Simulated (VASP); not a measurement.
# Be16HS16 (a cell with a defect): single point with PBE

System: Be16HS16 (a cell with a defect).

```
CELL_PARAMETERS angstrom
4.87612 4.87612 4.87612
-4.87612 -4.87612 4.87612
4.87612 -4.87612 -4.87612
ATOMIC_POSITIONS crystal
Be 0.74215 0.24215 0.00000
Be 0.00941 0.00000 0.00000
Be 0.75000 0.50000 0.75000
Be 0.00000 0.25000 0.75000
Be 0.25785 0.00000 0.75785
Be 0.25785 0.75785 0.00000
Be 0.50000 0.50941 0.00000
Be 0.74215 0.00000 0.24215
Be 0.75000 0.75000 0.50000
Be 0.99059 0.49059 0.49059
Be 0.25000 0.25000 0.50000
Be 0.50000 0.00000 0.50941
Be 0.50000 0.75785 0.75785
Be 0.00000 0.75000 0.25000
Be 0.25000 0.50000 0.25000
Be 0.50000 0.24215 0.24215
S 0.75087 0.25087 0.75393
S 0.00306 0.00000 0.74913
S 0.74607 0.49694 0.49694
S 0.99694 0.24607 0.49694
S 0.24913 0.00000 0.50306
S 0.23628 0.73628 0.73628
S 0.50000 0.50306 0.74913
S 0.76372 0.00000 0.00000
S 0.75087 0.75393 0.25087
S 0.99694 0.49694 0.24607
S 0.25393 0.25087 0.25087
S 0.50000 0.00000 0.26372
S 0.50000 0.74913 0.50306
S 0.00306 0.74913 0.00000
S 0.24913 0.50306 0.00000
S 0.50000 0.26372 0.00000
H 0.50000 0.00000 0.00000
```

This cell differs from its parent crystal: with an interstitial atom, then relaxed in part.

| Quantity | Value |
| --- | --- |
| Program | VASP 6.6.1 |
| Task | single point |
| Functional | PBE |
| Potentials or basis | VASP PAW PBE potentials, release 64 (Be, S, H) |
| Cutoff | 520 eV |
| k mesh | 2 × 2 × 2, shifted |
| Occupations | gaussian, width 0.01 eV |
| Spin | no spin polarisation |

The largest force is 0.033 eV/Å.

Forces on the atoms (eV/Å):
```
Be   0.000  0.000  0.010
Be   0.004  0.004  0.004
Be   0.000  0.000  0.000
Be   0.000  0.000  0.000
Be  -0.010  0.000  0.000
Be   0.000  0.000 -0.010
Be  -0.004 -0.004  0.004
Be   0.010  0.000  0.000
Be   0.000  0.000  0.000
Be  -0.004  0.004 -0.004
Be   0.000  0.000  0.000
Be   0.004 -0.004 -0.004
Be   0.000  0.010  0.000
Be   0.000  0.000  0.000
Be   0.000  0.000  0.000
Be   0.000 -0.010  0.000
S   -0.019  0.019 -0.020
S    0.020 -0.019 -0.019
S    0.019  0.020  0.019
S   -0.020 -0.019  0.019
S    0.020  0.019  0.019
S   -0.004  0.004 -0.004
S    0.019 -0.020 -0.019
S    0.004  0.004  0.004
S   -0.020  0.019 -0.019
S    0.019 -0.019 -0.020
S   -0.019  0.020 -0.019
S    0.004 -0.004 -0.004
S   -0.019 -0.020  0.019
S   -0.019 -0.019  0.020
S    0.019  0.019  0.020
S   -0.004 -0.004  0.004
H    0.000  0.000  0.000
```

Levels at points of the mesh, in eV from the Fermi level:
```tsv
k point	band 61	band 62	band 63	band 64	band 65	band 66	band 67	band 68	band 69	band 70
(0.25, 0.25, 0.25)	-3.43	-3.37	-3.37	-3.37	-0.22	1.70	1.70	1.70	1.88	1.88
```

Wall time 2.2 min on 1 thread of Intel(R) Xeon(R) 6975P-C (Granite Rapids), with other jobs on the host, peak memory 0.57 GiB.

Caveat: the cell carries a net charge on a neutralising background, which shifts energy and pressure; the cell differs from its parent crystal (with an interstitial atom, then relaxed in part); the cell is charged against a uniform background, so pressure and absolute levels hang on convention.
